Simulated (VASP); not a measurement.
A run of VASP 6.6.1 is set up as follows.

Contents of INCAR:

```
SYSTEM = AlFe
PREC = Accurate ; ENCUT = 520
EDIFF = 1E-7 ; ISMEAR = -1
SIGMA = 0.1 ; LREAL = .False.
LASPH = .True. ; NELM = 60
ALGO = Normal ; ISIF = 2
LWAVE = .False. ; LCHARG = .False.
GGA = PE ; NBANDS = 12
```

The input KPOINTS:

```
Automatic mesh
0
Gamma
  8 8 8
  0 0 0
```

The input POSCAR:

```
AlFe
1.0
    2.8700000000      0.0000000000      0.0000000000
    0.0000000000      2.8700000000      0.0000000000
    0.0000000000      0.0000000000      2.8700000000
Fe Al
1 1
Direct
    0.0069686411      0.0000000000      0.0000000000
    0.5000000000      0.5000000000      0.5000000000
```

Potentials or basis: VASP PAW PBE potentials, release 64 (Fe, Al).

Run with:

```sh
$ cat potpaw_PBE.64/Fe/POTCAR potpaw_PBE.64/Al/POTCAR > POTCAR
$ mpirun -np 1 vasp_std > vasp.out
```

(1) What does it give for the pressure?

(2) Estimate the band gap on the k mesh.

Results:

(1) 0.4 GPa.

(2) zero (an odd number of electrons rules out a gap without spin polarisation).

Caveat: the run has no spin polarisation.

A run of the PBE single point behind this (2 atoms in its input) took 29 s (wall time) on one MPI rank of AMD EPYC 7R43 (Zen 3). The host was shared with other jobs.
